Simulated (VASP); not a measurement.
A run of VASP 6.6.1 is set up as follows.

File INCAR:

```
  ALGO = Normal
  EDIFF = 1E-6
  ENCUT = 420
  GGA = PE
  GGA_COMPAT = F
  ISIF = 2
  ISMEAR = -1
  ISYM = -1
  LASPH = T
  LCHARG = T
  LELF = T
  LREAL = Auto
  LVHAR = T
  LWAVE = F
  NBANDS = 46
  NELM = 120
  PREC = Accurate
  SIGMA = 0.02
```

Contents of KPOINTS:

```
explicit points
4
Reciprocal
  0.25000000   0.25000000   0.25000000 2
  0.25000000   0.25000000   0.75000000 2
  0.25000000   0.75000000   0.25000000 2
  0.25000000   0.75000000   0.75000000 2
```

Contents of POSCAR:

```
BAs
1.0
    4.7213960000      0.0000000000      4.7213960000
    4.7213960000      4.7213960000      0.0000000000
    0.0000000000      4.7213960000      4.7213960000
B As
8 8
Direct
   -0.0057471350      0.0148442325     -0.0098327910
   -0.0001970815      0.4980616962     -0.0055537599
    0.4966326697      0.0018199067      0.0125910853
    0.5002872032      0.5030029254      0.0006523494
    0.0043471253     -0.0001208329      0.4890819368
    0.0033052724      0.5015295264      0.4836879813
    0.4962275988      0.0028936357      0.5143843050
    0.4984110632      0.4982403509      0.5134741928
    0.3737822458      0.3790425544      0.3798537551
    0.3786097375      0.8747873510      0.3856413442
    0.8761536842      0.3695340319      0.3743266822
    0.8686225430      0.8815477456      0.3634469551
    0.3733170232      0.3736332432      0.8795247211
    0.3670114729      0.8767306322      0.8927475052
    0.8768329325      0.3848943194      0.8584500220
    0.8756576445      0.8723274853      0.8733591717
```

Potentials or basis: VASP PAW PBE potentials, release 64 (B, As).

The run is started by

```sh
$ cat potpaw_PBE.64/B/POTCAR potpaw_PBE.64/As/POTCAR > POTCAR
$ mpirun -np 1 vasp_std > vasp.out
```

Task: Estimate the pressure.

Result: 8.9 GPa.

Task: Predict the band gap on the k mesh.

Result: 1.94 eV.

Task: What does it give for the largest force?

Result: 0.896 eV/Å.

Stress tensor (GPa, compression positive):
```
 9.09 -1.23 -1.54
-1.23  8.84 -1.77
-1.54 -1.77  8.86
```

Caveat: the cell stands under pressure; the atoms stand as in a frame of molecular dynamics; a shifted mesh leaves out Γ, where band edges can lie. A k mesh can miss the band edges.

Timing: the PBE single point behind this (16 atoms in its input) needed 45 s of wall time on one MPI rank of Intel Xeon 6975P-C (Granite Rapids). The host was shared with other jobs, which can slow a run.
